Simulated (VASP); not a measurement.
# Au (P2_1/m) in VASP: single point with PBEsol

Aim: the single point of Au with PBEsol.

All numbers are computed with VASP 6.6.1; they aren't measurements. Logs are shortened: lines on timing, memory, paths and dates and some standing lists are left out, and cuts for length are marked.

## Step 1: The cell of the first run

Symmetry: P2_1/m, No. 11, monoclinic system. Conventional cell: a = 2.823 Å, b = 4.893 Å, c = 2.920 Å, α = 90.00°, β = 118.91°, γ = 90.00°. Within 3.7 Å of Au (site symmetry m) lie 12 Au at 2.82 to 3.03 Å.

## Step 2: Single point, PBEsol (atom 1 (Au) moved by (-0.150, +0.000) A along x and z)

Contents of INCAR:

```
SYSTEM = Au
PREC = Accurate
ENCUT = 520
EDIFF = 1E-6
ISMEAR = 0
SIGMA = 0.15
LREAL = .False.
LASPH = .True.
NELM = 100
ALGO = Fast
ISIF = 2
LWAVE = .False.
LCHARG = .False.
GGA = PS
NBANDS = 18
```

Contents of KPOINTS:

```
Automatic mesh
0
Gamma
  20 20 10
  0 0 0
```

Contents of POSCAR:

```
Au
1.0
    1.4113099650     -2.5559330250      0.0000000000
    1.4113099650      2.5559330250      0.0000000000
    0.0000000000      0.0000000000      4.8931696100
Au
2
Direct
    0.6121858525      0.2815299125      0.2500000000
    0.3346720300      0.6653279700      0.7500000000
```

Potentials or basis: VASP PAW PBE potentials, release 64 (Au).

Run with:

```bash
$ cat potpaw_PBE.64/Au/POTCAR > POTCAR
$ mpirun -np 1 vasp_std > vasp.out
```

OUTCAR:

```text
SYSTEM = Au
   PREC = Accurate
   ENCUT = 520
   EDIFF = 1E-6
   ISMEAR = 0
   LREAL = .False.
   LASPH = .True.
   NELM = 100
   ISIF = 2
   GGA = PS

 ion  position               nearest neighbor table
   1  0.612  0.282  0.250-   2 2.89   2 2.89   2 2.98   2 2.98   2 3.03   2 3.03
   2  0.335  0.665  0.750-   1 2.89   1 2.89   1 2.98   1 2.98   1 3.03   1 3.03

  LATTYP: Found a base centered orthorhombic cell.
 ALAT       =     2.8226199300
 B/A-ratio  =     1.8110359088
 C/A-ratio  =     1.7335559627

  Lattice vectors:

 A1 = (   1.4113099650,  -2.5559330250,   0.0000000000)
 A2 = (   1.4113099650,   2.5559330250,   0.0000000000)
 A3 = (   0.0000000000,   0.0000000000,   4.8931696100)

Analysis of symmetry for initial positions (statically):
=====================================================================
 Subroutine PRICEL returns:
 Original cell was already a primitive cell.

 Routine SETGRP: Setting up the symmetry group for a
 base centered orthorhombic supercell.

 Subroutine GETGRP returns: Found  4 space group operations
 (whereof  1 operations were pure point group operations)
 out of a pool of  8 trial point group operations.

The static configuration has the point symmetry C_1 .
 The point group associated with its full space group is C_2h.

Analysis of symmetry for dynamics (positions and initial velocities):
=====================================================================
 Subroutine PRICEL returns:
 Original cell was already a primitive cell.

 Routine SETGRP: Setting up the symmetry group for a
 base centered orthorhombic supercell.

 Subroutine GETGRP returns: Found  4 space group operations
 (whereof  1 operations were pure point group operations)
 out of a pool of  8 trial point group operations.

The dynamic configuration has the point symmetry C_1 .
 The point group associated with its full space group is C_2h.

 Subroutine INISYM returns: Found  4 space group operations
 (whereof  1 operations are pure point group operations),
 and found     1 'primitive' translations

----------------------------------------------------------------------------------------

                                     Primitive cell

  volume of cell :      35.3014

  direct lattice vectors                    reciprocal lattice vectors
     1.411309965 -2.555933025  0.000000000     0.354280783 -0.195623279  0.000000000
     1.411309965  2.555933025  0.000000000     0.354280783  0.195623279  0.000000000
     0.000000000  0.000000000  4.893169610     0.000000000  0.000000000  0.204366511

  length of vectors
     2.919689957  2.919689957  4.893169610     0.404701545  0.404701545  0.204366511

  position of ions in fractional coordinates (direct lattice)
     0.612185852  0.281529912  0.250000000
     0.334672030  0.665327970  0.750000000

  ion indices of the primitive-cell ions
   primitive index   ion index
                 1           1
                 2           2

----------------------------------------------------------------------------------------

 KPOINTS: Automatic mesh

Automatic generation of k-mesh.
 Grid dimensions read from file:
 generate k-points for:   20   20   10

 Generating k-lattice:

  Cartesian coordinates                     Fractional coordinates (reciprocal lattice)
     0.017714039 -0.009781164  0.000000000     0.050000000  0.000000000  0.000000000
     0.017714039  0.009781164  0.000000000     0.000000000  0.050000000  0.000000000
     0.000000000  0.000000000  0.020436651     0.000000000  0.000000000  0.100000000

  Length of vectors
     0.020235077  0.020235077  0.020436651

  Shift w.r.t. Gamma in fractional coordinates (k-lattice)
     0.000000000  0.000000000  0.000000000

 Subroutine IBZKPT returns following result:
 ===========================================

 Found   1212 irreducible k-points:

 Following reciprocal coordinates:
            Coordinates               Weight
  0.000000  0.000000  0.000000      1.000000
  0.050000 -0.000000  0.000000      2.000000
 -0.000000  0.050000  0.000000      2.000000
  0.100000 -0.000000  0.000000      2.000000
 -0.000000  0.100000  0.000000      2.000000
  0.150000  0.000000  0.000000      2.000000
[... 16 lines left out ...]
  0.100000  0.050000  0.000000      2.000000
  0.050000  0.100000  0.000000      2.000000
 [... further k-points ...]
   k-points           NKPTS =   1212   k-points in BZ     NKDIM =   1212   number of bands    NBANDS=     18
   number of dos      NEDOS =    301   number of ions     NIONS =      2
   total plane-waves  NPLWV =  20736
   dimension x,y,z NGX =    24 NGY =   24 NGZ =   36
   dimension x,y,z NGXF=    48 NGYF=   48 NGZF=   72
   ions per type =               2
   NGX,Y,Z   is equivalent  to a cutoff of  13.67, 13.67, 12.23 a.u.
   NGXF,Y,Z  is equivalent  to a cutoff of  27.33, 27.33, 24.46 a.u.
 SYSTEM =  Au
   PREC   = accura    normal or accurate (medium, high low for compatibility)
   ISTART =      0    job   : 0-new  1-cont  2-samecut
   ICHARG =      2    charge: 1-file 2-atom 10-const
   ISPIN  =      1    spin polarized calculation?
   LNONCOLLINEAR =      F non collinear calculations
   LSORBIT =      F    spin-orbit coupling
   LASPH  =      T    aspherical Exc in radial PAW
   ENCUT  =  520.0 eV  38.22 Ry    6.18 a.u.   5.43  5.43  9.10*2*pi/ulx,y,z
   NELM   =    100;   NELMIN=  2; NELMDL= -5     # of ELM steps
   EDIFF  = 0.1E-05   stopping-criterion for ELM
   LREAL  =      F    real-space projection
   EDIFFG = 0.1E-04   stopping-criterion for IOM
   NSW    =      0    number of steps for IOM
   IBRION =     -1    ionic relax: 0-MD 1-quasi-New 2-CG
   NFREE  =      0    steps in history (QN), initial steepest desc. (CG)
   ISIF   =      2    stress and relaxation
   ISYM   =      2    0-nonsym 1-usesym 2-fastsym
   POTIM  = 0.5000    time-step for ionic-motion
   TEBEG  =    0.0;   TEEND  =   0.0 temperature during run
   PSTRESS=    0.0 pullay stress
   NELECT =      22.0000    total number of electrons
   NUPDOWN=      -1.0000    fix difference up-down
   EMIN   =  10.00;   EMAX   =-10.00  energy-range for DOS
   EFERMI =   0.00;   METHOD = LEGACY
   ISMEAR =     0;   SIGMA  =   0.15  broadening in eV -4-tet -1-fermi 0-gaus
   EFERMI_NEDOS =   21; number of points for ismear=-14 and -15
   IALGO  =     68    algorithm
   IMIX   =      4    mixing-type and parameters
     AMIX     =   0.40;   BMIX     =  1.00
     AMIX_MAG =   1.60;   BMIX_MAG =  1.00
  volume/ion in A,a.u.               =      17.65       119.11
  Fermi-wavevector in a.u.,A,eV,Ry     =   1.398358  2.642513 26.604898  1.955405
  Thomas-Fermi vector in A             =   2.521524
   LORBIT       =      0    0 simple, 1 ext, 2 COOP (PROOUT), +10 PAW based schemes
   GGA     = PS    functional components
   LHFCALC =     F    Hartree Fock is set to
   AEXX    =    0.0000 exact exchange contribution
   IVDW    =     0    specifies the selected vdW correction
   LEPSILON=     F    determine dielectric tensor
   LRPA    =     F    only Hartree local field effects (RPA)
 non-spin polarized calculation
 RMM-DIIS sequential band-by-band and
 Gauss-broadening in eV      SIGMA  =   0.15
  energy-cutoff  :      520.00
  volume of cell :       35.30
 maximum number of plane-waves:       968
 NGX is ok and might be reduce to    24

 number of electron      21.9999996 magnetization

 Free energy of the ion-electron system (eV)
  ---------------------------------------------------
  ext. energy  EPLUGINS =         0.00000000
  ---------------------------------------------------
  free energy    TOTEN  =        -7.80250972 eV

  energy without entropy =       -7.79536929  energy(sigma->0) =       -7.79893950

 E-fermi :   8.6581     XC(G=0): -12.6748

 val. band max:        8.6570469514   @ k =   0.5000   0.5000   0.2000
 cond. band min:       8.6613658537   @ k =   0.4500   0.5000  -0.1000
 fundamental gap:      0.0043189023
 Fermi energy:         8.6580642000

 k-point     1 :       0.0000    0.0000    0.0000
  band No.  band energies     occupation
      1      -0.8535      2.00000
      2       1.5612      2.00000
      3       3.8975      2.00000
      4       4.0115      2.00000
      5       4.3496      2.00000
      6       4.6069      2.00000
[... 10 lines left out ...]
     17      26.3573      0.00000
     18      27.9197      0.00000

 k-point     2 :       0.0500   -0.0000    0.0000
  band No.  band energies     occupation
      1      -0.7735      2.00000
      2       1.6289      2.00000
      3       3.8980      2.00000
      4       4.0669      2.00000
      5       4.3738      2.00000
      6       4.6015      2.00000
[... 10 lines left out ...]
     17      26.0457      0.00000
     18      27.1993      0.00000

 k-point     3 :      -0.0000    0.0500    0.0000
  band No.  band energies     occupation
      1      -0.7726      2.00000
      2       1.6318      2.00000
      3       3.8937      2.00000
      4       4.0645      2.00000
      5       4.3780      2.00000
      6       4.6041      2.00000
[... 10 lines left out ...]
     17      25.8884      0.00000
     18      27.2743      0.00000

 k-point     4 :       0.1000   -0.0000    0.0000
  band No.  band energies     occupation
      1      -0.5380      2.00000
      2       1.8217      2.00000
      3       3.8917      2.00000
      4       4.2144      2.00000
      5       4.4142      2.00000
      6       4.6175      2.00000
[... 10 lines left out ...]
     17      25.2367      0.00000
     18      26.7881      0.00000

 k-point     5 :      -0.0000    0.1000    0.0000
  band No.  band energies     occupation
      1      -0.5336      2.00000
      2       1.8349      2.00000
      3       3.8669      2.00000
      4       4.1974      2.00000
      5       4.4507      2.00000
      6       4.6204      2.00000
[... 10 lines left out ...]
     17      25.5806      0.00000
     18      26.5095      0.00000

 k-point     6 :       0.1500    0.0000    0.0000
  band No.  band energies     occupation
      1      -0.1613      2.00000
      2       2.1025      2.00000
      3       3.8520      2.00000
      4       4.3634      2.00000
      5       4.4623      2.00000
      6       4.6126      2.00000
[... 10 lines left out ...]
     17      24.9405      0.00000
     18      26.7081      0.00000

 k-point     7 :       0.0000    0.1500    0.0000
  band No.  band energies     occupation
      1      -0.1492      2.00000
      2       2.1391      2.00000
      3       3.7881      2.00000
      4       4.2932      2.00000
      5       4.5583      2.00000
      6       4.6212      2.00000
[... 10 lines left out ...]
     17      25.1256      0.00000
     18      26.1142      0.00000

 k-point     8 :       0.2000   -0.0000    0.0000
  band No.  band energies     occupation
      1       0.3267      2.00000
      2       2.3855      2.00000
      3       3.8215      2.00000
      4       4.0812      2.00000
      5       4.2959      2.00000
      6       4.7324      2.00000
[... 10 lines left out ...]
     17      24.9184      0.00000
     18      25.9078      0.00000
[... 229 lines left out ...]
     17      20.0024      0.00000
     18      23.4824      0.00000

 k-point    20 :       0.5000    0.0000    0.0000
  band No.  band energies     occupation
      1       2.0153      2.00000
      2       2.1325      2.00000
      3       2.4958      2.00000
      4       4.1816      2.00000
      5       4.7574      2.00000
      6       4.7942      2.00000
[... 10 lines left out ...]
     17      20.8466      0.00000
     18      23.2370      0.00000

 k-point    21 :       0.0000    0.5000    0.0000
  band No.  band energies     occupation
      1       2.1654      2.00000
      2       2.3306      2.00000
      3       2.7595      2.00000
      4       4.1457      2.00000
      5       4.3881      2.00000
      6       4.8501      2.00000
[... 10 lines left out ...]
     17      19.6011      0.00000
     18      23.3671      0.00000

 k-point    22 :       0.0500    0.0500    0.0000
  band No.  band energies     occupation
      1      -0.6078      2.00000
      2       1.7718      2.00000
      3       3.9331      2.00000
      4       4.1803      2.00000
      5       4.4738      2.00000
      6       4.5603      2.00000
[... 10 lines left out ...]
     17      25.3397      0.00000
     18      26.5707      0.00000

 k-point    23 :       0.1000    0.0500    0.0000
  band No.  band energies     occupation
      1      -0.2949      2.00000
      2       2.0181      2.00000
      3       3.9136      2.00000
      4       4.4115      2.00000
      5       4.5001      2.00000
      6       4.5811      2.00000
[... 10 lines left out ...]
     17      24.8711      0.00000
     18      26.8759      0.00000

 k-point    24 :       0.0500    0.1000    0.0000
  band No.  band energies     occupation
      1      -0.2909      2.00000
      2       2.0309      2.00000
      3       3.8835      2.00000
      4       4.3430      2.00000
      5       4.5646      2.00000
      6       4.6769      2.00000
[... 10 lines left out ...]
     17      24.9366      0.00000
     18      26.6729      0.00000

 [... further k-points ...]
[... 5 lines left out ...]
  --------------------------------------------------------------------------------------
  -------------------------------------------------------------------------------------
  Total       -0.8927362     -1.3399810     -1.2745974      0.0631389      0.0000000      0.0000000
  in kB      -40.5174009    -60.8158900    -57.8484145      2.8655993      0.0000000      0.0000000
  external PRESSURE =     -53.0605685 kB  Pullay stress =       0.0000000 kB

 VOLUME and BASIS-vectors are now :
 -----------------------------------------------------------------------------
  energy-cutoff  :      520.00
  volume of cell :       35.30
      direct lattice vectors                 reciprocal lattice vectors
     1.411309965 -2.555933025  0.000000000     0.354280783 -0.195623279  0.000000000
     1.411309965  2.555933025  0.000000000     0.354280783  0.195623279  0.000000000
     0.000000000  0.000000000  4.893169610     0.000000000  0.000000000  0.204366511

 POSITION                                       TOTAL-FORCE (eV/Angst)
 -----------------------------------------------------------------------------------
      1.26131     -0.84513      1.22329         0.059012      0.035372      0.000000
      1.41131      0.84513      3.66988        -0.059012     -0.035372     -0.000000
 -----------------------------------------------------------------------------------
    total drift:                               -0.000003      0.000005      0.000000

  FREE ENERGIE OF THE ION-ELECTRON SYSTEM (eV)
  ---------------------------------------------------
  free  energy   TOTEN  =        -7.8025097182 eV

  energy  without entropy=       -7.7953692915  energy(sigma->0) =       -7.79893950
```

Run time: 11 min. Hardware: 1 thread of AMD EPYC 7R43 (Zen 3), shared host; peak memory 0.63 GiB.

What came out:

```
Free energy            : -7.8025 eV
Pressure               : -5.3 GPa
Largest force          : 0.069 eV/Å
Band gap on the k mesh : zero (bands 11 and 12 overlap by 6.48 eV)
```

Forces in eV/Å, atoms in the order of the input:
```
Au   0.059  0.035  0.000
Au  -0.059 -0.035  0.000
```

Stress tensor (GPa, compression positive):
```
-4.05  0.29  0.00
 0.29 -6.08  0.00
 0.00  0.00 -5.78
```

Levels at points of the mesh, in eV from the Fermi level:
| k point | band 7 | band 8 | band 9 | band 10 | band 11 | band 12 | band 13 | band 14 | band 15 | band 16 |
| --- | --- | --- | --- | --- | --- | --- | --- | --- | --- | --- |
| (0.00, 0.00, 0.00) | -3.79 | -3.56 | -3.10 | -2.32 | -1.91 | -1.06 | 2.43 | 14.54 | 15.53 | 16.60 |
| (0.50, 0.00, 0.00) | -3.11 | -1.91 | -1.71 | -1.64 | 0.26 | 1.93 | 5.46 | 6.59 | 7.55 | 10.00 |
| (0.00, 0.50, 0.00) | -3.81 | -2.00 | -1.79 | -1.56 | 0.77 | 1.55 | 6.04 | 6.93 | 7.93 | 10.00 |
| (0.50, 0.50, 0.00) | -3.60 | -1.91 | -1.82 | -1.66 | 0.24 | 1.28 | 5.34 | 6.77 | 6.90 | 11.08 |
| (0.00, 0.00, 0.50) | -4.10 | -4.10 | -2.62 | -2.62 | -2.45 | -2.45 | 10.19 | 10.19 | 14.92 | 14.92 |
| (0.50, 0.00, 0.50) | -2.60 | -2.60 | -1.65 | -1.65 | 0.94 | 0.94 | 3.84 | 3.84 | 13.06 | 13.06 |
| (0.00, 0.50, 0.50) | -2.07 | -2.07 | -1.63 | -1.63 | 0.42 | 0.42 | 4.19 | 4.19 | 12.71 | 12.71 |
| (0.50, 0.50, 0.50) | -2.28 | -2.28 | -1.72 | -1.72 | 0.29 | 0.29 | 3.48 | 3.48 | 12.62 | 12.62 |

Caveat: the cell differs from its parent crystal (atom 1 (Au) moved by (-0.150, +0.000) A along x and z); the cell stands under tension; the PAW data sets were made with another functional, which shifts forces and pressure a little; spin-orbit coupling is left out, which moves the levels of the heavy elements.
